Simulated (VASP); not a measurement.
# Rh (Cmcm) in VASP: a series of runs, part 2 of 2

VASP 6.6.1.

## Step 3: Single point, LDA

Contents of INCAR:

```
SYSTEM = Rh
ALGO     = Fast           ! electronic algorithm
EDIFF    = 1E-6           ! SCF threshold, eV
ENCUT    = 520            ! plane-wave cutoff, eV
ISIF     = 2              ! what is computed and relaxed
ISMEAR   = 0              ! smearing method
LASPH    = .TRUE.         ! aspherical terms in the spheres
LCHARG   = .TRUE.         ! write CHGCAR
LELF     = .TRUE.         ! ELF
LREAL    = .FALSE.        ! projectors in reciprocal space
LVHAR    = .TRUE.       
LWAVE    = .FALSE.        ! write WAVECAR
NBANDS   = 38             ! bands
NELM     = 80             ! most SCF steps
PREC     = Accurate       ! precision mode
SIGMA    = 0.15           ! smearing width, eV
```

Contents of KPOINTS:

```
k-points
0
G
  18 18 6
  0 0 0
```

Contents of POSCAR:

```
Rh
1.0
    2.3161987917      0.0000000000      0.0000000000
   -1.1580993959      2.5121626075      0.0000000000
    0.0000000000      0.0000000000      8.9849559882
Rh
4
Direct
    0.0000000000      0.0000000000      0.0000000000
    0.3333333333      0.6666666667      0.2500000000
    0.0000000000      0.0000000000      0.5000000000
    0.6666666667      0.3333333333      0.7500000000
```

Potentials or basis: VASP PAW LDA potentials, release 64 (Rh_pv).

Started as:

```
> cat potpaw_LDA.64/Rh_pv/POTCAR > POTCAR
> mpirun -np 1 vasp_std > vasp.out
```

OUTCAR:

```text
SYSTEM = Rh
   EDIFF = 1E-6
   ENCUT = 520
   ISIF = 2
   ISMEAR = 0
   LASPH = .TRUE.
   LREAL = .FALSE.
   NELM = 80
   PREC = Accurate

 ion  position               nearest neighbor table
   1  0.000  0.000  0.000-   2 2.66   4 2.66   4 2.66   2 2.66   4 2.80   2 2.80
   2  0.333  0.667  0.250-   1 2.66   3 2.66   1 2.66   3 2.66   1 2.80   3 2.80
   3  0.000  0.000  0.500-   2 2.66   4 2.66   4 2.66   2 2.66   4 2.80   2 2.80
   4  0.667  0.333  0.750-   1 2.66   3 2.66   1 2.66   3 2.66   1 2.80   3 2.80

  LATTYP: Found a base centered orthorhombic cell.
 ALAT       =     2.3161987917
 B/A-ratio  =     2.1692115690
 C/A-ratio  =     3.8791817094

  Lattice vectors:

 A1 = (   1.1580993959,  -2.5121626075,   0.0000000000)
 A2 = (   1.1580993958,   2.5121626075,   0.0000000000)
 A3 = (   0.0000000000,   0.0000000000,   8.9849559882)

Analysis of symmetry for initial positions (statically):
=====================================================================
 Subroutine PRICEL returns:
 Original cell was already a primitive cell.

 Routine SETGRP: Setting up the symmetry group for a
 base centered orthorhombic supercell.

 Subroutine GETGRP returns: Found  8 space group operations
 (whereof  4 operations were pure point group operations)
 out of a pool of  8 trial point group operations.

The static configuration has the point symmetry C_2h.
 The point group associated with its full space group is D_2h.

Analysis of symmetry for dynamics (positions and initial velocities):
=====================================================================
 Subroutine PRICEL returns:
 Original cell was already a primitive cell.

 Routine SETGRP: Setting up the symmetry group for a
 base centered orthorhombic supercell.

 Subroutine GETGRP returns: Found  8 space group operations
 (whereof  4 operations were pure point group operations)
 out of a pool of  8 trial point group operations.

The dynamic configuration has the point symmetry C_2h.
 The point group associated with its full space group is D_2h.

[... 118 lines left out ...]
   EFERMI_NEDOS =   21; number of points for ismear=-14 and -15
   IALGO  =     68    algorithm
   IMIX   =      4    mixing-type and parameters
     AMIX     =   0.40;   BMIX     =  1.00
     AMIX_MAG =   1.60;   BMIX_MAG =  1.00
  volume/ion in A,a.u.               =      13.07        88.20
  Fermi-wavevector in a.u.,A,eV,Ry     =   1.714005  3.239000 39.971372  2.937813
  Thomas-Fermi vector in A             =   2.791643
   LORBIT       =      0    0 simple, 1 ext, 2 COOP (PROOUT), +10 PAW based schemes
   GGA     = CA    functional components
   LHFCALC =     F    Hartree Fock is set to
   AEXX    =    0.0000 exact exchange contribution
   IVDW    =     0    specifies the selected vdW correction
   LEPSILON=     F    determine dielectric tensor
   LRPA    =     F    only Hartree local field effects (RPA)
 non-spin polarized calculation
 RMM-DIIS sequential band-by-band and
 Gauss-broadening in eV      SIGMA  =   0.15
  energy-cutoff  :      520.00
  volume of cell :       52.28
 maximum number of plane-waves:      1440
 NGX is ok and might be reduce to    18

 number of electron      60.0000008 magnetization

 Free energy of the ion-electron system (eV)
  ---------------------------------------------------
  ext. energy  EPLUGINS =         0.00000000
  ---------------------------------------------------
  free energy    TOTEN  =       -32.51378929 eV

  energy without entropy =      -32.44336609  energy(sigma->0) =      -32.47857769

 E-fermi :  12.6857     XC(G=0): -14.6315

 val. band max:       12.6853435800   @ k =   0.5000  -0.0000   0.1667
 cond. band min:      12.6856875046   @ k =   0.1667   0.1667   0.1667
 fundamental gap:      0.0003439246
 Fermi energy:        12.6856646241

 k-point     1 :       0.0000    0.0000    0.0000
  band No.  band energies     occupation
      1     -34.3263      2.00000
      2     -33.9567      2.00000
      3     -33.9480      2.00000
      4     -33.6369      2.00000
      5     -33.6152      2.00000
      6     -33.5988      2.00000
[... 973 lines left out ...]
     37      21.0066      0.00000
     38      28.3430      0.00000

 [... further k-points ...]
[... 5 lines left out ...]
  --------------------------------------------------------------------------------------
  -------------------------------------------------------------------------------------
  Total       29.8523107     -5.1848211     -1.7851565      0.0000000      0.0000000      0.0000000
  in kB      914.8481274   -158.8930228    -54.7075601      0.0000000      0.0000000      0.0000000
  external PRESSURE =     233.7491815 kB  Pullay stress =       0.0000000 kB

 VOLUME and BASIS-vectors are now :
 -----------------------------------------------------------------------------
  energy-cutoff  :      520.00
  volume of cell :       52.28
      direct lattice vectors                 reciprocal lattice vectors
     2.316198792  0.000000000  0.000000000     0.431741871  0.199031702  0.000000000
    -1.158099396  2.512162608  0.000000000     0.000000000  0.398063404  0.000000000
     0.000000000  0.000000000  8.984955988     0.000000000  0.000000000  0.111297151

 POSITION                                       TOTAL-FORCE (eV/Angst)
 -----------------------------------------------------------------------------------
      0.00000      0.00000      0.00000         0.000000      0.000000      0.000000
     -0.00000      1.67478      2.24624         0.000000     -0.452531     -0.000000
      0.00000      0.00000      4.49248         0.000000      0.000000      0.000000
      1.15810      0.83739      6.73872        -0.000000      0.452531      0.000000
 -----------------------------------------------------------------------------------
    total drift:                                0.000000     -0.000000      0.000000

  FREE ENERGIE OF THE ION-ELECTRON SYSTEM (eV)
  ---------------------------------------------------
  free  energy   TOTEN  =       -32.5137892884 eV

  energy  without entropy=      -32.4433660899  energy(sigma->0) =      -32.47857769
```

Wall time 18 min (1 thread of Intel Xeon Platinum 8259CL at 2.50GHz (Skylake/Cascade Lake), shared host); peak memory 0.54 GiB.

Results:

* Free energy: -32.5138 eV
* Pressure: 23.4 GPa
* Largest force: 0.453 eV/Å
* Band gap on the k mesh: zero (bands 30 and 31 overlap by 2.36 eV)

Forces in eV/Å, atoms in the order of the input:
```
Rh   0.000  0.000  0.000
Rh   0.000 -0.453  0.000
Rh   0.000  0.000  0.000
Rh   0.000  0.453  0.000
```

Stress tensor (GPa, compression positive):
```
 91.48   0.00   0.00
  0.00 -15.89   0.00
  0.00   0.00  -5.47
```

Levels at points of the mesh, in eV from the Fermi level:
| k point | band 27 | band 28 | band 29 | band 30 | band 31 | band 32 | band 33 | band 34 |
| --- | --- | --- | --- | --- | --- | --- | --- | --- |
| (0.00, 0.00, 0.00) | -1.20 | -0.86 | -0.85 | -0.79 | -0.28 | 0.01 | 0.06 | 0.09 |
| (0.50, 0.00, 0.00) | 0.09 | 0.34 | 0.68 | 0.73 | 1.54 | 1.88 | 2.48 | 3.46 |
| (0.00, 0.50, 0.00) | 0.50 | 0.78 | 0.92 | 0.92 | 0.96 | 0.98 | 1.11 | 1.29 |
| (0.00, 0.00, 0.50) | -1.12 | -1.12 | -1.05 | -1.05 | -0.34 | -0.34 | -0.06 | -0.06 |
| (0.50, 0.00, 0.50) | -0.41 | -0.41 | 0.79 | 0.79 | 0.98 | 0.98 | 4.15 | 4.15 |
| (0.00, 0.50, 0.50) | 0.71 | 0.71 | 0.94 | 0.94 | 1.13 | 1.13 | 2.10 | 2.10 |

Caveat: the cell differs from its parent crystal (strain +e along x and -e along y -0.1100, strain +e along z and -e/2 along x and y +0.0367); the stress differs along the axes, from -16 to 91 GPa.
